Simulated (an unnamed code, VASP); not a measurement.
# Two plane-wave programs on CoSi2

File INCAR:

```
SYSTEM = CoSi2
ALGO = Normal ; DIPOL = 0.5 0.5 0.698
EDIFF = 1E-6 ; ENCUT = 520
GGA = PE ; GGA_COMPAT = .False.
IDIPOL = 3 ; ISIF = 2
ISMEAR = 1 ; IVDW = 12
LASPH = .True. ; LCHARG = .False.
LDIPOL = .True. ; LREAL = .False.
LWAVE = .False. ; NBANDS = 26
NELM = 120 ; NELMDL = -8
PREC = Accurate ; SIGMA = 0.1
```

KPOINTS

```
k-points
0
Gamma
  12 12 1
  0 0 0
```

File POSCAR:

```
CoSi2
1.0
    3.8673370829      0.0000000000      0.0000000000
   -1.9336685415      3.3492121588      0.0000000000
    0.0000000000      0.0000000000     26.0365670023
Si Co
4 2
Direct
    0.6666666667      0.3333333333      0.6167091488
    0.0000000000      1.0000000000      0.6678081143
    0.3333333333      0.6666666667      0.7275720121
    0.6666666667      0.3333333333      0.7785684952
    0.3333333333      0.6666666667      0.6395733710
    0.0000000000      1.0000000000      0.7558863622
```

Input for the unnamed code:

```yaml
crystal:
  lattice:
    - [3.8673370829, 0.0, 0.0]
    - [-1.9336685415, 3.3492121588, 0.0]
    - [0.0, 0.0, 26.0365670023]
  atoms:
    - { symbol: Si, position: [0.6666666667, 0.3333333333, 0.6167091488] }
    - { symbol: Co, position: [0.3333333333, 0.6666666667, 0.639573371] }
    - { symbol: Si, position: [0.0, 1.0, 0.6678081143] }
    - { symbol: Si, position: [0.3333333333, 0.6666666667, 0.7275720121] }
    - { symbol: Co, position: [0.0, 1.0, 0.7558863622] }
    - { symbol: Si, position: [0.6666666667, 0.3333333333, 0.7785684952] }
basis:
  ecutwfc: 420
kpoints:
  mp_grid: { grid: [12, 12, 1] }
hamiltonian:
  xc: pbe
  dispersion: d3bj
  pseudopotentials: { kind: paw, paw: { folder: soft_1 } }
scf:
  occupations: { method: methfessel_paxton, width: 0.1 }
  n_extra_bands: 10
  max_iter: 160
output:
  forces: true
  eigenvalues: true
efield:
  axis: 3
  dipole_correction: true
```

Alike in both runs: task single point; functional PBE; dispersion D3(BJ); k mesh 12 × 12 × 1; occupations methfessel-paxton of order 1, width 0.1 eV; no spin polarisation.

```csv
,VASP,unnamed code
version,VASP 6.6.1,unnamed code
potentials or method,"VASP PAW PBE potentials, release 64 (Si, Co)","scalar-relativistic, plane waves, PAW"
plane-wave cutoff (eV),520,420
valence electrons in the cell,34,50
```

```csv
,VASP,unnamed code,unnamed code less VASP
gap on the k mesh at the Fermi level (eV),none,none,-
rms of the force components (eV/Å),0.014,0.013,-0.0004
```

A gap of «none» marks a metal or a gap that the smearing closes. VASP's potentials hold 34 valence electrons a cell and the unnamed code's 50, so a difference there can come from the potentials and not from the codes.

How long it took:

- unnamed code: 3.4 s of wall time on 4 threads of an Intel Xeon 6975P-C (Granite Rapids), started by `dft run input.yaml --threads 4 --pin off --max-ram 11264MiB --backend cpu --events-out ev --progress --plain --runs-dir out`.

Each time is that of a single run on a shared host, so it is rough. A time includes anything else that the run computed. The unnamed code was a development build. These times show the scale of the cost.
